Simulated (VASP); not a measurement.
A run of VASP 6.6.1:

Contents of INCAR:

```
  PREC = Accurate
  ENCUT = 600
  EDIFF = 1E-6
  ISMEAR = 0
  SIGMA = 0.2
  LREAL = False
  LASPH = True
  NELM = 120
  ALGO = Normal
  ISIF = 2
  LWAVE = False
  LCHARG = True
  GGA = PE
  LELF = True
  LVHAR = True
  NBANDS = 37
  GGA_COMPAT = False
```

File KPOINTS:

```
Automatic mesh
0
Gamma
  4 4 4
```

Contents of POSCAR:

```
Hf4N2O
1.0
   -3.1628751987      3.1628751987      2.8963180393
    3.1628751987     -3.1628751987      2.8963180393
    3.1628751987      3.1628751987     -2.8963180393
Hf N O
4 2 1
Direct
    0.9146001618      0.0853998382      0.5000000000
    0.0853998382      0.5853998382      0.1707996765
    0.4146001618      0.9146001618      0.8292003235
    0.5853998382      0.4146001618      0.5000000000
    0.5000000000      0.0000000000      0.5000000000
    0.0000000000      0.5000000000      0.5000000000
    0.0000000000      0.0000000000      0.0000000000
```

Potentials or basis: VASP PAW PBE potentials, release 64 (Hf_pv, N, O).

Launch:

```sh
$ cat potpaw_PBE.64/Hf_pv/POTCAR potpaw_PBE.64/N/POTCAR potpaw_PBE.64/O/POTCAR > POTCAR
$ mpirun -np 1 vasp_std > vasp.out
```

Hardware: 1 thread of Intel Xeon 8481C (shared host).

**Question.** How long does it take, and how much memory?

**Answer.** It took 100 s on 1 thread of Intel Xeon 8481C, with other jobs on the host, peak memory 0.35 GiB. Counts: scf iterations 15, k points 13.
